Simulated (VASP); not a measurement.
HfTe2: single point with PBE+D3(BJ)

System: HfTe2, a slab with vacuum.

```
Hf Te
1.0
     3.90500    0.00000    0.00000
    -1.95250    3.38183    0.00000
     0.00000    0.00000   32.00000
Hf Te
1 2
Direct
  0.00000 0.00000 0.50000
  0.33333 0.66667 0.55609
  0.66667 0.33333 0.44391
```

```yaml
Program: VASP 6.6.1
Task: single point
Functional: PBE
Dispersion: D3(BJ)
Potentials_or_basis: VASP PAW PBE potentials, release 64 (Hf_pv, Te)
Cutoff: 400 eV
k_mesh: 12 × 12 × 1
Occupations: gaussian, width 0.1 eV
Spin: no spin polarisation
```

```json
{"Largest force": "0.025 eV/Å", "Band gap on the k mesh": "zero (bands 11 and 12 overlap by 0.54 eV)", "Dispersion energy per atom": "-0.304 eV"}
```

Forces in eV/Å, atoms in the order of the input:
```
Hf   0.000  0.000  0.000
Te   0.000  0.000 -0.025
Te   0.000  0.000  0.025
```

Levels at points of the mesh, in eV from the Fermi level:
```csv
k point,band 9,band 10,band 11,band 12,band 13,band 14
"(0.00, 0.00, 0.00)",-1.56,0.47,0.47,0.93,0.98,0.98
"(0.50, 0.00, 0.00)",-2.16,-1.89,-0.97,-0.07,2.59,2.71
```

Wall time 3.1 min on 1 thread of Intel Xeon 8481C, with other jobs on the host, peak memory 0.48 GiB.

Caveat: spin-orbit coupling is left out, which moves the levels of the heavy elements.
